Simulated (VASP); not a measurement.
Write the native input for VASP 6.6.1 that does the following.

| Item | Value |
| --- | --- |
| Task | single point |
| Functional | LDA |
| Potentials or basis | VASP PAW LDA potentials, release 64 (Ta_pv, O) |
| Cutoff | 600 eV |
| k mesh | 4 × 4 × 4 |
| Occupations | fermi-dirac, width 0.05 eV |
| Spin | no spin polarisation |
| Dipole correction | no |
| Further INCAR settings | ALGO = Normal; EDIFF = 1e-06; NBANDS = 22 |

The structure of TaO3 lies in POSCAR:

```
TaO3
1.0
    3.9603400000      0.0000000000      0.0000000000
    0.0000000000      3.9603400000      0.0000000000
    0.0000000000      0.0000000000      3.9603400000
Ta O
1 3
Direct
    0.5000000000      0.5000000000      0.5000000000
    0.0000000000      0.5000000000      0.5000000000
    0.5000000000      0.5000000000      0.0000000000
    0.5000000000      0.0000000000      0.5000000000
```

One way to write it, as run:

INCAR

```
ALGO = Normal ; EDIFF = 1E-6
ENCUT = 600 ; GGA = CA
GGA_COMPAT = False ; ISIF = 2
ISMEAR = -1 ; LASPH = True
LCHARG = False ; LREAL = False
LWAVE = False ; NBANDS = 22
NELM = 120 ; PREC = Accurate
SIGMA = 0.05
```

KPOINTS

```
k-points
0
Gamma
  4 4 4
```

Potentials or basis: VASP PAW LDA potentials, release 64 (Ta_pv, O).

Launch:

```console
$ cat potpaw_LDA.64/Ta_pv/POTCAR potpaw_LDA.64/O/POTCAR > POTCAR
$ mpirun -np 1 vasp_std > vasp.out
```

It gave:

* Pressure: -8.3 GPa
* Band gap on the k mesh: zero (an odd number of electrons rules out a gap without spin polarisation)

Caveat: the k points lie up to 0.40 Å⁻¹ apart, too coarse for converged energies and pressures of a metal; spin-orbit coupling is left out, which moves the levels of the heavy elements; an odd number of electrons without spin polarisation forces a metal; a magnetic or distorted state may lie lower.

It took 12 s on 1 thread of Intel(R) Xeon(R) Processor (Emerald Rapids), on a shared host, peak memory 0.16 GiB.
